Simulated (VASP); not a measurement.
Input of a VASP 6.6.1 run:

File POSCAR:

```
PbO
1.0
    3.1635152238      0.0000000000      0.0000000000
    0.0000000000      3.1635152238      0.0000000000
    0.0000000000      0.0000000000      3.1635152238
Pb O
1 1
Direct
    0.0000000000      0.0000000000      0.0000000000
    0.5000000000      0.5000000000      0.5000000000
```

The input INCAR.step1:

```
SYSTEM = PbO
PREC = Accurate ; ENCUT = 660
ISMEAR = -1 ; SIGMA = 0.03
LREAL = .FALSE. ; LASPH = .TRUE.
NELM = 120 ; NBANDS = 17
GGA = PE ; ALGO = Normal
EDIFF = 1E-5 ; LWAVE = .TRUE.
LCHARG = .FALSE. ; GGA_COMPAT = .FALSE.
```

File INCAR.step2:

```
SYSTEM = PbO
PREC = Accurate ; ENCUT = 660
EDIFF = 1E-6 ; ISMEAR = -1
SIGMA = 0.03 ; LREAL = .FALSE.
LASPH = .TRUE. ; NELM = 120
ALGO = Normal ; ISIF = 2
LWAVE = .FALSE. ; LCHARG = .FALSE.
METAGGA = R2SCAN ; LMIXTAU = .TRUE.
LUSE_VDW = .TRUE. ; IVDW_NL = 2
BPARAM = 11.95 ; CPARAM = 0.0093
NBANDS = 17 ; ISTART = 1
GGA_COMPAT = .FALSE.
```

KPOINTS

```
regular mesh
0
G
  10 10 10
  0 0 0
```

Potentials or basis: VASP PAW PBE potentials, release 64 (Pb_d, O).

Run with:

```sh
$ cat potpaw_PBE.64/Pb_d/POTCAR potpaw_PBE.64/O/POTCAR > POTCAR
$ cp INCAR.step1 INCAR
$ mpirun -np 1 vasp_std > vasp.out
$ cp INCAR.step2 INCAR
$ mpirun -np 1 vasp_std > vasp.out
```

Task: Estimate the pressure.

Result: 0.5 GPa.

Task: What does it give for the band gap on the k mesh?

Result: 0.27 eV (least direct gap 0.52 eV).

Caveat: the structure was generated, so it needn't be the stable form of PbO; the PAW data sets were made with another functional, which shifts forces and pressure a little; spin-orbit coupling is left out, which moves the levels of the heavy elements. A k mesh can miss the band edges.

The VASP run behind this (2 atoms in its input) took 2.8 min of wall time on one MPI rank of Intel Xeon (Emerald Rapids). The host was shared with other jobs, which can slow a run.
